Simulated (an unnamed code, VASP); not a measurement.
## Two plane-wave programs on MoIr4

```
Mo Ir
1.0
     3.47606    0.00000    0.00000
    -1.73803    3.01035    0.00000
     0.00000    0.00000    7.09959
Mo Ir
1 4
Cartesian
  1.7380 1.0035 3.5498
  0.0000 2.0069 3.5498
  0.0000 0.0000 1.1429
  0.0000 0.0000 5.9566
  0.0000 0.0000 3.5498
```

Alike in both runs: task single point; functional PBE; k mesh 6 × 6 × 4; occupations gaussian, width 0.1 eV; no spin polarisation.

|  | VASP | unnamed code |
| --- | --- | --- |
| version | VASP 6.6.1 | unnamed code |
| potentials or method | VASP PAW PBE potentials, release 64 (Mo_sv, Ir_sv_GW) | scalar-relativistic, plane waves, PAW |
| plane-wave cutoff (eV) | 560 | 420 |
| valence electrons in the cell | 82 | 82 |

The unnamed code gave:

```
gap on the k mesh at the Fermi level (eV) : none
rms of the force components (eV/Å)        : 0.486
```

Question: What did VASP give for the same quantities?

Answer: gap on the k mesh at the Fermi level (eV): none; rms of the force components (eV/Å): 0.482.

Atom by atom the forces differ by 0.004 eV/Å (rms over components). A gap of «none» marks a metal or a gap that the smearing closes. With one functional, cell and mesh, what is left measures potentials, basis and numerics.

Neither program's run includes spin-orbit coupling.

Time and hardware:

|  | VASP | unnamed code |
| --- | --- | --- |
| wall time | not given | 5.6 s |
| run on | 1 core | 1 thread |
| processor | Intel Xeon Platinum 8375C (Ice Lake) | Arm Neoverse V2 |
| launch command | `mpirun -np 1 vasp_std > vasp.out` | `dft run input.yaml --threads 1 --pin off --max-ram 2560MiB --backend cpu --events-out ev --progress --plain --runs-dir out` |

Each time is that of a single run on a shared host, so it is rough. A run may also have computed things that aren't shown. The unnamed code was a development build. These times show the scale of the cost.
